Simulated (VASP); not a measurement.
# InH (R-3m) in VASP: single point with PBE

Aim: the single point of InH with PBE.

Program: VASP 6.6.1. These are calculated values, not measurements. Logs are shortened: lines on timing, memory, paths and dates and some standing lists are left out, and cuts for length are marked.

## Step 1: The cell of the first run

The structure is trigonal, space group R-3m (No. 166). The conventional cell has a = 3.489 Å, b = 3.489 Å, c = 8.917 Å, α = 90.00°, β = 90.00°, γ = 120.00°. In (site symmetry -3m) has 6 H at 2.50 Å within 3.3 Å. H (site symmetry -3m) has 6 In at 2.50 Å within 3.3 Å.

## Step 2: Single point, PBE

Input file INCAR:

```
SYSTEM = InH
ALGO     = Normal         ! electronic algorithm
EDIFF    = 1E-6           ! SCF threshold, eV
ENCUT    = 500            ! plane-wave cutoff, eV
GGA      = PE             ! functional
GGA_COMPAT= .FALSE.      
ISIF     = 2              ! what is computed and relaxed
ISMEAR   = 0              ! smearing method
LASPH    = .TRUE.         ! aspherical terms in the spheres
LCHARG   = .FALSE.        ! write CHGCAR
LREAL    = .FALSE.        ! projectors in reciprocal space
LWAVE    = .FALSE.        ! write WAVECAR
NBANDS   = 14             ! bands
NELM     = 120            ! most SCF steps
PREC     = Accurate       ! precision mode
SIGMA    = 0.1            ! smearing width, eV
```

Input file KPOINTS:

```
k-points
0
G
  6 6 6
  0 0 0
```

Input file POSCAR:

```
InH
1.0
    1.7447498450      1.0073317945      2.9722778755
   -1.7447498450      1.0073317945      2.9722778755
    0.0000000000     -2.0146635836      2.9722778773
In H
1 1
Direct
    0.0000000000      0.0000000000      0.0000000000
    0.5000000000      0.5000000000      0.5000000000
```

Potentials or basis: VASP PAW PBE potentials, release 64 (In_d, H).

Launch:

```
cat potpaw_PBE.64/In_d/POTCAR potpaw_PBE.64/H/POTCAR > POTCAR
mpirun -np 1 vasp_std > vasp.out
```

OUTCAR:

```text
SYSTEM = InH
   EDIFF = 1E-6
   ENCUT = 500
   GGA = PE
   ISIF = 2
   ISMEAR = 0
   LASPH = .TRUE.
   LREAL = .FALSE.
   NELM = 120
   PREC = Accurate

 ion  position               nearest neighbor table
   1  0.000  0.000  0.000-
   2  0.500  0.500  0.500-

  LATTYP: Found a trigonal (rhomboedric) cell.
 ALAT       =     3.5907248760
 COS(alpha) =     0.5277933796

  Lattice vectors:

 A1 = (   1.7447498450,   1.0073317945,   2.9722778755)
 A2 = (  -1.7447498450,   1.0073317945,   2.9722778755)
 A3 = (   0.0000000000,  -2.0146635836,   2.9722778773)

Analysis of symmetry for initial positions (statically):
=====================================================================
 Subroutine PRICEL returns:
 Original cell was already a primitive cell.

 Routine SETGRP: Setting up the symmetry group for a
 trigonal (rhombohedral) supercell.

 Subroutine GETGRP returns: Found 12 space group operations
 (whereof 12 operations were pure point group operations)
 out of a pool of 12 trial point group operations.

The static configuration has the point symmetry D_3d.

Analysis of symmetry for dynamics (positions and initial velocities):
=====================================================================
 Subroutine PRICEL returns:
 Original cell was already a primitive cell.

 Routine SETGRP: Setting up the symmetry group for a
 trigonal (rhombohedral) supercell.

 Subroutine GETGRP returns: Found 12 space group operations
 (whereof 12 operations were pure point group operations)
 out of a pool of 12 trial point group operations.

The dynamic configuration has the point symmetry D_3d.

 Subroutine INISYM returns: Found 12 space group operations
 (whereof 12 operations are pure point group operations),
 and found     1 'primitive' translations

----------------------------------------------------------------------------------------

                                     Primitive cell

  volume of cell :      31.3434

  direct lattice vectors                    reciprocal lattice vectors
     1.744749845  1.007331794  2.972277876     0.286574033  0.165453595  0.112147433
    -1.744749845  1.007331794  2.972277876    -0.286574033  0.165453595  0.112147433
     0.000000000 -2.014663584  2.972277877     0.000000000 -0.330907190  0.112147433

  length of vectors
     3.590724876  3.590724876  3.590724876     0.349394641  0.349394641  0.349394641

  position of ions in fractional coordinates (direct lattice)
     0.000000000  0.000000000  0.000000000
     0.500000000  0.500000000  0.500000000
[... 88 lines left out ...]
   NELECT =      14.0000    total number of electrons
   NUPDOWN=      -1.0000    fix difference up-down
   EMIN   =  10.00;   EMAX   =-10.00  energy-range for DOS
   EFERMI =   0.00;   METHOD = LEGACY
   ISMEAR =     0;   SIGMA  =   0.10  broadening in eV -4-tet -1-fermi 0-gaus
   EFERMI_NEDOS =   21; number of points for ismear=-14 and -15
   IALGO  =     38    algorithm
   IMIX   =      4    mixing-type and parameters
     AMIX     =   0.40;   BMIX     =  1.00
     AMIX_MAG =   1.60;   BMIX_MAG =  1.00
  volume/ion in A,a.u.               =      15.67       105.76
  Fermi-wavevector in a.u.,A,eV,Ry     =   1.251417  2.364835 21.307329  1.566045
  Thomas-Fermi vector in A             =   2.385365
   LORBIT       =      0    0 simple, 1 ext, 2 COOP (PROOUT), +10 PAW based schemes
   GGA     = PE    functional components
   LHFCALC =     F    Hartree Fock is set to
   AEXX    =    0.0000 exact exchange contribution
   IVDW    =     0    specifies the selected vdW correction
   LEPSILON=     F    determine dielectric tensor
   LRPA    =     F    only Hartree local field effects (RPA)
 non-spin polarized calculation
 Gauss-broadening in eV      SIGMA  =   0.10
  energy-cutoff  :      500.00
  volume of cell :       31.34
 maximum number of plane-waves:       810
 NGX is ok and might be reduce to    28

 number of electron      14.0000006 magnetization

 Free energy of the ion-electron system (eV)
  ---------------------------------------------------
  ext. energy  EPLUGINS =         0.00000000
  ---------------------------------------------------
  free energy    TOTEN  =        -4.95972980 eV

  energy without entropy =       -4.95177338  energy(sigma->0) =       -4.95575159

 E-fermi :   6.1388     XC(G=0): -10.0036

 val. band max:        6.1206742017   @ k =  -0.1667   0.1667   0.1667
 cond. band min:       6.1463467621   @ k =   0.5000   0.5000   0.1667
 fundamental gap:      0.0256725604
 Fermi energy:         6.1388242279

 k-point     1 :       0.0000    0.0000    0.0000
  band No.  band energies     occupation
      1      -8.2908      2.00000
      2      -8.2651      2.00000
      3      -8.2651      2.00000
      4      -8.1601      2.00000
      5      -8.1601      2.00000
      6      -3.6253      2.00000
      7       9.6854      0.00000
      8      13.7089      0.00000
      9      14.7694      0.00000
     10      14.7694      0.00000
     11      17.3016      0.00000
     12      17.8313      0.00000
     13      18.7567      0.00000
     14      18.7567      0.00000
[... 377 lines left out ...]
      1      -8.3528      2.00000
      2      -8.3168      2.00000
      3      -8.1391      2.00000
      4      -8.1145      2.00000
      5      -8.0408      2.00000
      6       2.3437      2.00000
      7       4.4881      2.00000
      8       4.8984      2.00000
      9       7.0857      0.00000
     10      12.4863      0.00000
     11      16.1927      0.00000
     12      20.3193      0.00000
     13      21.7499      0.00000
     14      26.6841      0.00000

 [... further k-points ...]

------------------------ aborting loop because EDIFF is reached ----------------------------------------

  FORCE on cell =-STRESS in cart. coord.  units (eV):
  Direction    XX          YY          ZZ          XY          YZ          ZX
  --------------------------------------------------------------------------------------
  -------------------------------------------------------------------------------------
  Total        0.0072878      0.0072878     -0.0035486      0.0000000     -0.0000000      0.0000000
  in kB        0.3725297      0.3725297     -0.1813950      0.0000000     -0.0000000      0.0000000
  external PRESSURE =       0.1878881 kB  Pullay stress =       0.0000000 kB

 VOLUME and BASIS-vectors are now :
 -----------------------------------------------------------------------------
  energy-cutoff  :      500.00
  volume of cell :       31.34
      direct lattice vectors                 reciprocal lattice vectors
     1.744749845  1.007331794  2.972277876     0.286574033  0.165453595  0.112147433
    -1.744749845  1.007331794  2.972277876    -0.286574033  0.165453595  0.112147433
     0.000000000 -2.014663584  2.972277877     0.000000000 -0.330907190  0.112147433

 POSITION                                       TOTAL-FORCE (eV/Angst)
 -----------------------------------------------------------------------------------
      0.00000      0.00000      0.00000        -0.000000      0.000000      0.000000
      0.00000      0.00000      4.45842         0.000000     -0.000000      0.000000
 -----------------------------------------------------------------------------------
    total drift:                                0.000000      0.000000     -0.000000

  FREE ENERGIE OF THE ION-ELECTRON SYSTEM (eV)
  ---------------------------------------------------
  free  energy   TOTEN  =        -4.9597298039 eV

  energy  without entropy=       -4.9517733811  energy(sigma->0) =       -4.95575159
```

OSZICAR:

```text
N       E                     dE             d eps       ncg     rms          rms(c)
DAV:   1     0.782731409683E+02    0.78273E+02   -0.65490E+03   924   0.123E+03
DAV:   2    -0.802618694248E+00   -0.79076E+02   -0.75658E+02   956   0.275E+02
DAV:   3    -0.507966888227E+01   -0.42771E+01   -0.42584E+01  1112   0.610E+01
DAV:   4    -0.518172954974E+01   -0.10206E+00   -0.10203E+00  1158   0.937E+00
DAV:   5    -0.518712398738E+01   -0.53944E-02   -0.53943E-02  1276   0.188E+00    0.292E+00
DAV:   6    -0.497967329857E+01    0.20745E+00   -0.24420E-01  1224   0.531E+00    0.127E+00
DAV:   7    -0.495945601585E+01    0.20217E-01   -0.69877E-02  1266   0.171E+00    0.521E-01
DAV:   8    -0.495987726652E+01   -0.42125E-03   -0.78078E-03  1118   0.945E-01    0.110E-01
DAV:   9    -0.495971342672E+01    0.16384E-03   -0.44322E-04  1288   0.233E-01    0.496E-02
DAV:  10    -0.495972834683E+01   -0.14920E-04   -0.11051E-04  1168   0.115E-01    0.341E-02
DAV:  11    -0.495973032863E+01   -0.19818E-05   -0.55921E-06  1192   0.204E-02    0.158E-02
DAV:  12    -0.495972980394E+01    0.52470E-06   -0.14665E-06   836   0.763E-03
   1 F= -.49597298E+01 E0= -.49557516E+01  d E =-.795642E-02
```

stdout:

```text
POSCAR found type information on POSCAR InH
 POSCAR found :  2 types and       2 ions
 scaLAPACK will be used
 LDA part: xc-table for (Slater+PW92), standard interpolation
 POSCAR, INCAR and KPOINTS ok, starting setup
 FFT: planning ... GRIDC
 FFT: planning ... GRID_SOFT
 FFT: planning ... GRID
 WAVECAR not read
 entering main loop
```

It took 15 s on 1 thread of Intel Xeon (Emerald Rapids), shared host; peak memory 0.16 GiB.

Results:

```
Free energy            : -4.9597 eV
Pressure               : 0.0 GPa
Band gap on the k mesh : zero (bands 7 and 8 overlap by 4.79 eV)
```

Caveat: the k points lie up to 0.37 Å⁻¹ apart, too coarse for converged energies and pressures of a metal; spin-orbit coupling is left out, which moves the levels of the heavy elements.

The gap in the log of VASP goes by the Fermi energy; the results here count the filled bands.